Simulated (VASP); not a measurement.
Write the native input for VASP 6.6.1 that does the following.

- Task: single point
- Functional: LDA
- Potentials or basis: VASP PAW LDA potentials, release 64 (Pt_sv_GW)
- Cutoff: 570 eV
- k mesh: 21 × 21 × 10
- Occupations: gaussian, width 0.15 eV
- Spin: collinear spin
- Starting moments: [0.4, 0.4] μB
- Fixed moment: 0.8 μB
- Dipole correction: no
- Further INCAR settings: ALGO = Normal; EDIFF = 1e-06; NBANDS = 29

The structure of Pt lies in POSCAR:

```
Pt
1.0
    2.8250521638      0.0000000000      0.0000000000
   -1.4125260819      2.4465669409      0.0000000000
    0.0000000000      0.0000000000      4.8781199007
Pt
2
Direct
    0.6666666667      0.3333333333      0.7500000000
    0.3333333333      0.6666666667      0.2500000000
```

This isn't the form of Pt at room conditions, which is fcc.

These files were run (other wordings do the same):

INCAR

```
SYSTEM = Pt
PREC = Accurate
ENCUT = 570
EDIFF = 1E-6
ISMEAR = 0
SIGMA = 0.15
LREAL = .False.
LASPH = .True.
NELM = 200
ALGO = Normal
ISIF = 2
LWAVE = .False.
LCHARG = .False.
ISPIN = 2
MAGMOM = 0.4 0.4
LORBIT = 11
NUPDOWN = 0.8
LMAXMIX = 4
GGA = CA
NBANDS = 29
GGA_COMPAT = .False.
```

KPOINTS

```
Automatic mesh
0
Gamma
  21 21 10
  0 0 0
```

Potentials or basis: VASP PAW LDA potentials, release 64 (Pt_sv_GW).

Command:

```bash
$ cat potpaw_LDA.64/Pt_sv_GW/POTCAR > POTCAR
$ mpirun -np 1 vasp_std > vasp.out
```

Results of the run:

* Pressure: -26.8 GPa
* Net moment: 0.80 μB per cell
* Site moments: Pt +0.42 μB
* Valence electrons inside the program's atomic spheres: Pt 17.91

Caveat: the cell stands under tension; the total moment is fixed, so each spin has its own Fermi level and the state may be an excited one.

Wall time 3.2 min on 1 thread of Intel(R) Xeon(R) 6975P-C (Granite Rapids), with other jobs on the host, peak memory 0.5 GiB.
